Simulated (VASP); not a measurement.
Ag3Os, 4 atoms in the cell. It takes space group P6/mmm (No. 191, hexagonal). The conventional cell has a = 5.622 Å, b = 5.622 Å, c = 2.610 Å, α = 90.00°, β = 90.00°, γ = 120.00°. Ag (site symmetry mmm) has 6 Ag at 2.61 to 2.81 Å and 2 Os at 2.81 Å within 3.4 Å. Within 3.4 Å of Os (site symmetry 6/mmm) lie 2 Os at 2.61 Å and 6 Ag at 2.81 Å. The cell was generated, and may not be a known phase.

* Program: VASP 6.6.1
* Task: single point
* Functional: PBE
* Potentials or basis: VASP PAW PBE potentials, release 64 (Ag, Os)
* Cutoff: 600 eV
* k mesh: 5 × 5 × 5
* Occupations: gaussian, width 0.2 eV
* Spin: no spin polarisation
* Dipole correction: no
* Further INCAR settings: ALGO = Normal; EDIFF = 1e-06; NBANDS = 28

Potentials or basis: VASP PAW PBE potentials, release 64 (Ag, Os).

Run with:

```sh
$ cat potpaw_PBE.64/Ag/POTCAR potpaw_PBE.64/Os/POTCAR > POTCAR
$ mpirun -np 1 vasp_std > vasp.out
```

Hardware: 1 thread of Intel Xeon 8481C (shared host).

Q: Estimate the wall time of this run.

A: It took 31 s on 1 thread of Intel Xeon 8481C, with other jobs on the host, peak memory 0.23 GiB. Counts: scf iterations 13, k points 15.
